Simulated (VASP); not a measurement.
GaN:

```
CELL_PARAMETERS angstrom
3.23281 0.00000 0.00000
-1.61640 2.79969 0.00000
0.00000 0.00000 10.42543
ATOMIC_POSITIONS crystal
Ga 0.00000 0.00000 0.78587
Ga 0.66667 0.33333 0.03735
Ga 0.33333 0.66667 0.53735
Ga 0.00000 0.00000 0.28587
N 0.00000 0.00000 0.09304
N 0.66667 0.33333 0.34375
N 0.00000 0.00000 0.59304
N 0.33333 0.66667 0.84374
```

Base run:

```yaml
Program: VASP 6.6.1
Functional: LDA
Potentials_or_basis: VASP PAW LDA potentials, release 64 (Ga_d, N)
Cutoff: 520 eV
k_mesh: 10 × 10 × 3
Occupations: fermi-dirac, width 0.05 eV
Spin: no spin polarisation
```

Its results: band gap on the k mesh 0.69 eV; pressure -13.1 GPa; largest force 0.225 eV/Å.

Problem. The run is repeated on the same cell with these changes: functional from LDA to r2SCAN; potentials or basis from VASP PAW LDA potentials, release 64 (Ga_d, N) to VASP PAW PBE potentials, release 64 (Ga_d, N). What comes out?

Solution. Band gap on the k mesh 1.06 eV; pressure -8.6 GPa; largest force 0.241 eV/Å.

Caveats: the stress differs along the axes, from -17 to -6 GPa (at least some runs); semilocal functionals underestimate gaps, and a narrow one can read as zero (at least some runs); the stress differs along the axes, from -12 to -2 GPa (at least some runs); the PAW data sets were made with another functional, which shifts forces and pressure a little (at least some runs).

Wall time of the runs with 8 atoms in the input: LDA single point, 89 s; r2SCAN single point, 6.2 min. They ran on one MPI rank of AMD EPYC 9R45 (Zen 5). Launch command: `mpirun -np 1 vasp_std > vasp.out`. This isn't a like-for-like benchmark. The hosts were shared, so the times are rough.
